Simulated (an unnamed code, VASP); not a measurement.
YReSe4: VASP beside the unnamed code

The input INCAR:

```
ALGO = Normal
EDIFF = 1E-6
EDIFFG = -0.04
ENCUT = 600
GGA = PE
IBRION = 2
ISIF = 3
ISMEAR = 0
ISPIN = 2
LASPH = T
LCHARG = F
LMAXMIX = 4
LORBIT = 11
LREAL = F
LWAVE = F
MAGMOM = 0 1 0 0 0 0
NELM = 150
NSW = 90
PREC = Accurate
SIGMA = 0.1
```

Contents of KPOINTS:

```
k-points
0
Gamma
  4 4 4
```

File POSCAR:

```
YReSe4
1.0
    4.6221871400      0.0000000000      0.0000000000
    0.0000000000      4.6221871400      0.0000000000
    0.0000000000      0.0000000000      6.5367597500
Y Re Se
1 1 4
Direct
    0.0000000000      0.0000000000      0.0000000000
    0.5000000000      0.5000000000      0.5000000000
    0.5000000000      0.0000000000      0.2500000000
    0.0000000000      0.5000000000      0.7500000000
    0.5000000000      0.0000000000      0.7500000000
    0.0000000000      0.5000000000      0.2500000000
```

Input for the unnamed code:

```yaml
crystal:
  lattice:
    - [4.62218714, 0.0, 0.0]
    - [0.0, 4.62218714, 0.0]
    - [0.0, 0.0, 6.53675975]
  atoms:
    - { symbol: "Y", position: [0.0, 0.0, 0.0] }
    - { symbol: Re, position: [0.5, 0.5, 0.5], spin: 1.0 }
    - { symbol: Se, position: [0.5, 0.0, 0.25] }
    - { symbol: Se, position: [0.0, 0.5, 0.75] }
    - { symbol: Se, position: [0.5, 0.0, 0.75] }
    - { symbol: Se, position: [0.0, 0.5, 0.25] }
basis:
  ecutwfc: 420
kpoints:
  mp_grid: { grid: [4, 4, 4] }
hamiltonian:
  xc: pbe
scf:
  occupations: { method: gaussian, width: 0.1 }
  lower_state_search: "off"
output:
  forces: true
  stress: true
  eigenvalues: true
  populations: true
magnetization:
  spin_polarized: true
relax:
  adjacent_minimum: "off"
  f_tol: 0.04
  max_steps: 70
  cell: { stress_tol: 0.4 }
```

Alike in both runs: task relaxation of cell and atoms; functional PBE; k mesh 4 × 4 × 4; occupations gaussian, width 0.1 eV; collinear spin.

|  | VASP | unnamed code |
| --- | --- | --- |
| version | VASP 6.6.1 | unnamed code |
| potentials or method | VASP PAW PBE potentials, release 64 (Y_sv, Re, Se) | scalar-relativistic, plane waves, PAW |
| plane-wave cutoff (eV) | 600 | 420 |
| valence electrons in the cell | 42 | 90 |

The unnamed code gave:

| Item | Value |
| --- | --- |
| gap on the k mesh at the Fermi level, each at its own relaxed structure (eV) | none |
| net moment per atom (μB) | 0.16 |
| size of the moment on the site where the two differ most (μB) | 0.63 |
| relaxed volume (Å³/atom) | 22.82 |
| relaxed length of the cell vector where the two differ most in proportion (Å) | 6.772 |

Estimate VASP's values.

gap on the k mesh at the Fermi level, each at its own relaxed structure (eV): none; net moment per atom (μB): 0.16; size of the moment on the site where the two differ most (μB): 0.72; relaxed volume (Å³/atom): 22.87; relaxed length of the cell vector where the two differ most in proportion (Å): 6.782.

Site moments also hang on the region over which each program counts them. A gap of «none» marks a metal or a gap that the smearing closes. VASP's potentials hold 42 valence electrons a cell and the unnamed code's 90, so a difference there can come from the potentials and not from the codes.

Spin-orbit coupling is off throughout.

Run times:

- unnamed code: 243 s of wall time on 1 thread of an Arm Neoverse N1, started by `dft run input.yaml --threads 1 --pin off --max-ram 2560MiB --backend cpu --events-out ev --progress --plain --runs-dir out`.

Each time is that of a single run on a shared host, so it is rough. The unnamed code's time covers its whole relaxation, of 6 steps. The unnamed code was a development build.
